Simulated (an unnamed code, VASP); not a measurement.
Two plane-wave programs on SiNi3

```
CELL_PARAMETERS angstrom
0.00000 -3.50626 0.00000
0.00000 0.00000 -3.50626
10.36878 0.00000 0.00000
ATOMIC_POSITIONS crystal
Si 0.00000 0.00000 0.25360
Si 0.00000 0.00000 0.59176
Si 0.00000 0.00000 0.92991
Ni 0.50000 0.50000 0.92991
Ni 0.50000 0.50000 0.25360
Ni 0.50000 0.50000 0.59176
Ni 0.00000 0.50000 0.08452
Ni 0.00000 0.50000 0.42268
Ni 0.00000 0.50000 0.76083
Ni 0.50000 0.00000 0.08452
Ni 0.50000 0.00000 0.42268
Ni 0.50000 0.00000 0.76083
```

Alike in both runs: task single point; functional PBE; k mesh 13 × 13 × 5; occupations gaussian, width 0.15 eV; no spin polarisation.

|  | VASP | unnamed code |
| --- | --- | --- |
| version | VASP 6.6.1 | unnamed code |
| potentials or method | VASP PAW PBE potentials, release 64 (Si, Ni) | scalar-relativistic, plane waves, PAW |
| plane-wave cutoff (eV) | 520 | 420 |
| valence electrons in the cell | 102 | 174 |

```csv
,VASP,unnamed code,unnamed code less VASP
gap on the k mesh at the Fermi level (eV),none,none,-
pressure (GPa),3.7,3.7,+0.06
"traceless stress, the component that is largest in VASP (GPa)",1.43,1.46,+0.033
rms of the force components (eV/Å),0.330,0.332,+0.0022
```

Atom by atom the forces differ by 0.003 eV/Å (rms over components). A gap of «none» marks a metal or a gap that the smearing closes. With one functional, cell and mesh, what is left measures potentials, basis and numerics. VASP's potentials hold 102 valence electrons a cell and the unnamed code's 174, so a difference there can come from the potentials and not from the codes.

How long it took:

- unnamed code: 30 s of wall time on 2 threads of an Intel Xeon 6975P-C (Granite Rapids), started by `dft run input.yaml --threads 2 --pin off --max-ram 5120MiB --backend cpu --events-out ev --progress --plain --runs-dir out`.

Each time is that of a single run on a host shared with other jobs, which can slow it. A time includes anything else that the run computed. The unnamed code was a development build.
